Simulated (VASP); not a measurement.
# Bi2Se3 (R-3m) in VASP: single point with PBEsol

Aim: the single point of Bi2Se3 with PBEsol.

Everything below comes from runs of VASP 6.6.1. Logs are shortened: lines on timing, memory, paths and dates and some standing lists are left out, and cuts for length are marked.

### Step 1. The cell of the first run

The structure is trigonal, space group R-3m (No. 166). The conventional cell has a = 4.135 Å, b = 4.135 Å, c = 28.750 Å, α = 90.00°, β = 90.00°, γ = 120.00°. Within 3.8 Å of Bi (site symmetry 3m) lie 6 Se at 2.90 to 3.06 Å. Se (site symmetry -3m) has 6 Bi at 3.06 Å and 12 Se at 4.13 to 4.29 Å within 4.3 Å. Se (site symmetry 3m) has 3 Bi at 2.90 Å and 3 Se at 3.43 Å within 3.8 Å.

### Step 2. Single point, PBEsol

INCAR

```
SYSTEM = Bi2Se3
PREC     = Accurate       ! precision mode
ENCUT    = 520            ! plane-wave cutoff, eV
EDIFF    = 1E-6           ! SCF threshold, eV
ISMEAR   = 0              ! smearing method
SIGMA    = 0.1            ! smearing width, eV
LREAL    = .False.        ! projectors in reciprocal space
LASPH    = .True.         ! aspherical terms in the spheres
NELM     = 60             ! most SCF steps
ALGO     = Normal         ! electronic algorithm
ISIF     = 2              ! what is computed and relaxed
LWAVE    = .False.        ! write WAVECAR
LCHARG   = .True.         ! write CHGCAR
GGA      = PS             ! functional
LELF     = .True.         ! ELF
LVHAR    = .True.       
NBANDS   = 32             ! bands
```

KPOINTS

```
Automatic mesh
0
Gamma
  6 6 6
  0 0 0
```

POSCAR

```
Bi2Se3
1.0
    2.0673844600      1.1936049700      9.5833749500
   -2.0673844600      1.1936049700      9.5833749500
    0.0000000000     -2.3872099500      9.5833749500
Bi Se
2 3
Direct
    0.4000000000      0.4000000000      0.4000000000
    0.6000000000      0.6000000000      0.6000000000
    0.0000000000      0.0000000000      0.0000000000
    0.2095000000      0.2095000000      0.2095000000
    0.7905000000      0.7905000000      0.7905000000
```

Potentials or basis: VASP PAW PBE potentials, release 64 (Bi_d, Se).

Run with:

```
cat potpaw_PBE.64/Bi_d/POTCAR potpaw_PBE.64/Se/POTCAR > POTCAR
mpirun -np 1 vasp_std > vasp.out
```

OUTCAR:

```text
SYSTEM = Bi2Se3
   PREC = Accurate
   ENCUT = 520
   EDIFF = 1E-6
   ISMEAR = 0
   LREAL = .False.
   LASPH = .True.
   NELM = 60
   ISIF = 2
   GGA = PS

 ion  position               nearest neighbor table
   1  0.400  0.400  0.400-   5 2.90   5 2.90   5 2.90   3 3.06   3 3.06   3 3.06
   2  0.600  0.600  0.600-   4 2.90   4 2.90   4 2.90   3 3.06   3 3.06   3 3.06
   3  0.000  0.000  0.000-   2 3.06   1 3.06   2 3.06   2 3.06   1 3.06   1 3.06
   4  0.209  0.209  0.209-   2 2.90   2 2.90   2 2.90
   5  0.791  0.791  0.791-   1 2.90   1 2.90   1 2.90

  LATTYP: Found a trigonal (rhomboedric) cell.
 ALAT       =     9.8762263422
 COS(alpha) =     0.9123624110

  Lattice vectors:

 A1 = (   2.0673844600,   1.1936049700,   9.5833749500)
 A2 = (  -2.0673844600,   1.1936049700,   9.5833749500)
 A3 = (   0.0000000000,  -2.3872099500,   9.5833749500)

Analysis of symmetry for initial positions (statically):
=====================================================================
 Subroutine PRICEL returns:
 Original cell was already a primitive cell.

 Routine SETGRP: Setting up the symmetry group for a
 trigonal (rhombohedral) supercell.

 Subroutine GETGRP returns: Found 12 space group operations
 (whereof 12 operations were pure point group operations)
 out of a pool of 12 trial point group operations.

The static configuration has the point symmetry D_3d.

Analysis of symmetry for dynamics (positions and initial velocities):
=====================================================================
 Subroutine PRICEL returns:
 Original cell was already a primitive cell.

 Routine SETGRP: Setting up the symmetry group for a
 trigonal (rhombohedral) supercell.

 Subroutine GETGRP returns: Found 12 space group operations
 (whereof 12 operations were pure point group operations)
 out of a pool of 12 trial point group operations.

The dynamic configuration has the point symmetry D_3d.

 Subroutine INISYM returns: Found 12 space group operations
 (whereof 12 operations are pure point group operations),
 and found     1 'primitive' translations

----------------------------------------------------------------------------------------

                                     Primitive cell

  volume of cell :     141.8899

  direct lattice vectors                    reciprocal lattice vectors
     2.067384460  1.193604970  9.583374950     0.241851484  0.139633020  0.034782458
    -2.067384460  1.193604970  9.583374950    -0.241851484  0.139633020  0.034782458
     0.000000000 -2.387209950  9.583374950     0.000000000 -0.279266039  0.034782458

  length of vectors
     9.876226342  9.876226342  9.876226343     0.281423773  0.281423773  0.281423773

  position of ions in fractional coordinates (direct lattice)
     0.400000000  0.400000000  0.400000000
     0.600000000  0.600000000  0.600000000
     0.000000000  0.000000000  0.000000000
     0.209500000  0.209500000  0.209500000
     0.790500000  0.790500000  0.790500000

  ion indices of the primitive-cell ions
   primitive index   ion index
                 1           1
                 2           2
                 3           3
                 4           4
                 5           5

----------------------------------------------------------------------------------------

 KPOINTS: Automatic mesh

Automatic generation of k-mesh.
 Grid dimensions read from file:
 generate k-points for:    6    6    6

 Generating k-lattice:

  Cartesian coordinates                     Fractional coordinates (reciprocal lattice)
     0.040308581  0.023272170  0.005797076     0.166666667 -0.000000000  0.000000000
    -0.040308581  0.023272170  0.005797076    -0.000000000  0.166666667  0.000000000
     0.000000000 -0.046544340  0.005797076     0.000000000  0.000000000  0.166666667

  Length of vectors
     0.046903962  0.046903962  0.046903962

  Shift w.r.t. Gamma in fractional coordinates (k-lattice)
     0.000000000  0.000000000  0.000000000

 Subroutine IBZKPT returns following result:
 ===========================================

 Found     32 irreducible k-points:

 Following reciprocal coordinates:
            Coordinates               Weight
  0.000000  0.000000  0.000000      1.000000
  0.166667  0.000000  0.000000      6.000000
  0.333333  0.000000  0.000000      6.000000
  0.500000  0.000000  0.000000      3.000000
  0.166667  0.166667  0.000000      6.000000
  0.333333  0.166667  0.000000     12.000000
[... 16 lines left out ...]
  0.500000  0.500000  0.166667      6.000000
 -0.333333  0.500000  0.166667     12.000000
 [... further k-points ...]
   k-points           NKPTS =     32   k-points in BZ     NKDIM =     32   number of bands    NBANDS=     32
   number of dos      NEDOS =    301   number of ions     NIONS =      5
   total plane-waves  NPLWV = 512000
   dimension x,y,z NGX =    80 NGY =   80 NGZ =   80
   dimension x,y,z NGXF=   160 NGYF=  160 NGZF=  160
   ions per type =               2   3
   NGX,Y,Z   is equivalent  to a cutoff of  13.47, 13.47, 13.47 a.u.
   NGXF,Y,Z  is equivalent  to a cutoff of  26.93, 26.93, 26.93 a.u.
 SYSTEM =  Bi2Se3
   PREC   = accura    normal or accurate (medium, high low for compatibility)
   ISTART =      0    job   : 0-new  1-cont  2-samecut
   ICHARG =      2    charge: 1-file 2-atom 10-const
   ISPIN  =      1    spin polarized calculation?
   LNONCOLLINEAR =      F non collinear calculations
   LSORBIT =      F    spin-orbit coupling
   LASPH  =      T    aspherical Exc in radial PAW
   ENCUT  =  520.0 eV  38.22 Ry    6.18 a.u.  18.36 18.36 18.36*2*pi/ulx,y,z
   NELM   =     60;   NELMIN=  2; NELMDL= -5     # of ELM steps
   EDIFF  = 0.1E-05   stopping-criterion for ELM
   LREAL  =      F    real-space projection
   EDIFFG = 0.1E-04   stopping-criterion for IOM
   NSW    =      0    number of steps for IOM
   IBRION =     -1    ionic relax: 0-MD 1-quasi-New 2-CG
   NFREE  =      0    steps in history (QN), initial steepest desc. (CG)
   ISIF   =      2    stress and relaxation
   ISYM   =      2    0-nonsym 1-usesym 2-fastsym
   POTIM  = 0.5000    time-step for ionic-motion
   TEBEG  =    0.0;   TEEND  =   0.0 temperature during run
   PSTRESS=    0.0 pullay stress
   NELECT =      48.0000    total number of electrons
   NUPDOWN=      -1.0000    fix difference up-down
   EMIN   =  10.00;   EMAX   =-10.00  energy-range for DOS
   EFERMI =   0.00;   METHOD = LEGACY
   ISMEAR =     0;   SIGMA  =   0.10  broadening in eV -4-tet -1-fermi 0-gaus
   EFERMI_NEDOS =   21; number of points for ismear=-14 and -15
   IALGO  =     38    algorithm
   IMIX   =      4    mixing-type and parameters
     AMIX     =   0.40;   BMIX     =  1.00
     AMIX_MAG =   1.60;   BMIX_MAG =  1.00
  volume/ion in A,a.u.               =      28.38       191.50
  Fermi-wavevector in a.u.,A,eV,Ry     =   1.140700  2.155610 17.703848  1.301196
  Thomas-Fermi vector in A             =   2.277401
   LORBIT       =      0    0 simple, 1 ext, 2 COOP (PROOUT), +10 PAW based schemes
   GGA     = PS    functional components
   LHFCALC =     F    Hartree Fock is set to
   AEXX    =    0.0000 exact exchange contribution
   IVDW    =     0    specifies the selected vdW correction
   LEPSILON=     F    determine dielectric tensor
   LRPA    =     F    only Hartree local field effects (RPA)
 non-spin polarized calculation
 Gauss-broadening in eV      SIGMA  =   0.10
  energy-cutoff  :      520.00
  volume of cell :      141.89
 maximum number of plane-waves:      3851
 NGX is ok and might be reduce to    80
   NGX = 37   NGY = 37   NGZ = 37

 number of electron      48.0000004 magnetization

 Free energy of the ion-electron system (eV)
  ---------------------------------------------------
  ext. energy  EPLUGINS =         0.00000000
  ---------------------------------------------------
  free energy    TOTEN  =       -22.02052839 eV

  energy without entropy =      -22.02013542  energy(sigma->0) =      -22.02033191

 E-fermi :   4.9641     XC(G=0):  -9.7035

 val. band max:        4.9107890506   @ k =   0.0000   0.0000   0.0000
 cond. band min:       5.0175107707   @ k =   0.0000   0.0000   0.0000
 fundamental gap:      0.1067217201
 Fermi energy:         4.9641499304

 k-point     1 :       0.0000    0.0000    0.0000
  band No.  band energies     occupation
      1     -18.2068      2.00000
      2     -18.2068      2.00000
      3     -18.2051      2.00000
      4     -18.2051      2.00000
      5     -18.1938      2.00000
      6     -18.1910      2.00000
[... 24 lines left out ...]
     31      10.5228      0.00000
     32      11.5043      0.00000

 k-point     2 :       0.1667    0.0000    0.0000
  band No.  band energies     occupation
      1     -18.2098      2.00000
      2     -18.2074      2.00000
      3     -18.2001      2.00000
      4     -18.1984      2.00000
      5     -18.1904      2.00000
      6     -18.1882      2.00000
[... 24 lines left out ...]
     31       9.7687      0.00000
     32      10.7609      0.00000

 k-point     3 :       0.3333    0.0000    0.0000
  band No.  band energies     occupation
      1     -18.2184      2.00000
      2     -18.2141      2.00000
      3     -18.1963      2.00000
      4     -18.1913      2.00000
      5     -18.1905      2.00000
      6     -18.1875      2.00000
[... 24 lines left out ...]
     31       9.1264      0.00000
     32      11.0456      0.00000

 k-point     4 :       0.5000    0.0000    0.0000
  band No.  band energies     occupation
      1     -18.2234      2.00000
      2     -18.2180      2.00000
      3     -18.1995      2.00000
      4     -18.1941      2.00000
      5     -18.1904      2.00000
      6     -18.1853      2.00000
[... 24 lines left out ...]
     31       8.8848      0.00000
     32      10.5707      0.00000

 k-point     5 :       0.1667    0.1667    0.0000
  band No.  band energies     occupation
      1     -18.2098      2.00000
      2     -18.2074      2.00000
      3     -18.2001      2.00000
      4     -18.1984      2.00000
      5     -18.1904      2.00000
      6     -18.1881      2.00000
[... 584 lines left out ...]
     31       9.6315      0.00000
     32      10.6720      0.00000

 k-point    22 :      -0.1667    0.3333    0.1667
  band No.  band energies     occupation
      1     -18.2162      2.00000
      2     -18.2117      2.00000
      3     -18.1958      2.00000
      4     -18.1944      2.00000
      5     -18.1918      2.00000
      6     -18.1891      2.00000
[... 24 lines left out ...]
     31       9.2796      0.00000
     32      11.6630      0.00000

 k-point    23 :       0.5000    0.5000    0.1667
  band No.  band energies     occupation
      1     -18.2183      2.00000
      2     -18.2141      2.00000
      3     -18.1963      2.00000
      4     -18.1913      2.00000
      5     -18.1905      2.00000
      6     -18.1875      2.00000
[... 24 lines left out ...]
     31       9.0895      0.00000
     32      10.8484      0.00000

 k-point    24 :      -0.3333    0.5000    0.1667
  band No.  band energies     occupation
      1     -18.2161      2.00000
      2     -18.2118      2.00000
      3     -18.1958      2.00000
      4     -18.1944      2.00000
      5     -18.1918      2.00000
      6     -18.1891      2.00000
[... 24 lines left out ...]
     31       9.6054      0.00000
     32      11.2056      0.00000

 [... further k-points ...]

------------------------ aborting loop because EDIFF is reached ----------------------------------------

  FORCE on cell =-STRESS in cart. coord.  units (eV):
  Direction    XX          YY          ZZ          XY          YZ          ZX
  --------------------------------------------------------------------------------------
  -------------------------------------------------------------------------------------
  Total       -1.0666179     -1.0666179     -1.7735267      0.0000000      0.0000000     -0.0000000
  in kB      -12.0439200    -12.0439200    -20.0261159      0.0000000      0.0000000     -0.0000000
  external PRESSURE =     -14.7046520 kB  Pullay stress =       0.0000000 kB

 VOLUME and BASIS-vectors are now :
 -----------------------------------------------------------------------------
  energy-cutoff  :      520.00
  volume of cell :      141.89
      direct lattice vectors                 reciprocal lattice vectors
     2.067384460  1.193604970  9.583374950     0.241851484  0.139633020  0.034782458
    -2.067384460  1.193604970  9.583374950    -0.241851484  0.139633020  0.034782458
     0.000000000 -2.387209950  9.583374950     0.000000000 -0.279266039  0.034782458

 POSITION                                       TOTAL-FORCE (eV/Angst)
 -----------------------------------------------------------------------------------
      0.00000     -0.00000     11.50005         0.000000     -0.000000      0.406527
      0.00000     -0.00000     17.25007         0.000000      0.000000     -0.406527
      0.00000      0.00000      0.00000         0.000000      0.000000     -0.000000
      0.00000     -0.00000      6.02315         0.000000     -0.000000      0.454276
      0.00000     -0.00000     22.72697         0.000000      0.000000     -0.454276
 -----------------------------------------------------------------------------------
    total drift:                               -0.000000     -0.000000     -0.000000

  FREE ENERGIE OF THE ION-ELECTRON SYSTEM (eV)
  ---------------------------------------------------
  free  energy   TOTEN  =       -22.0205283932 eV

  energy  without entropy=      -22.0201354247  energy(sigma->0) =      -22.02033191
```

Run time: 9.3 min. Hardware: 1 thread of Intel Xeon Platinum 8488C (Sapphire Rapids), shared host; peak memory 0.94 GiB.

Results:

* Free energy: -22.0205 eV
* Pressure: -1.5 GPa
* Largest force: 0.454 eV/Å
* Band gap on the k mesh: 0.11 eV

Forces on the atoms (eV/Å):
```
Bi   0.000  0.000  0.407
Bi   0.000  0.000 -0.407
Se   0.000  0.000  0.000
Se   0.000  0.000  0.454
Se   0.000  0.000 -0.454
```

Stress tensor (GPa, compression positive):
```
-1.20  0.00  0.00
 0.00 -1.20  0.00
 0.00  0.00 -2.00
```

Levels at points of the mesh, in eV from the valence-band top:
```
           k point  band 22  band 23  band 24  band 25  band 26  band 27
(0.00, 0.00, 0.00)    -1.17    -1.17     0.00     0.11     1.24     1.24
(0.50, 0.00, 0.00)    -2.43    -1.24    -0.59     0.67     1.59     2.86
(0.50, 0.50, 0.00)    -2.00    -1.80    -1.10     1.06     1.84     2.33
(0.50, 0.50, 0.50)    -1.46    -1.46    -0.70     0.78     1.58     1.58
```

Caveat: the PAW data sets were made with another functional, which shifts forces and pressure a little; spin-orbit coupling is left out, which moves the levels of the heavy elements.
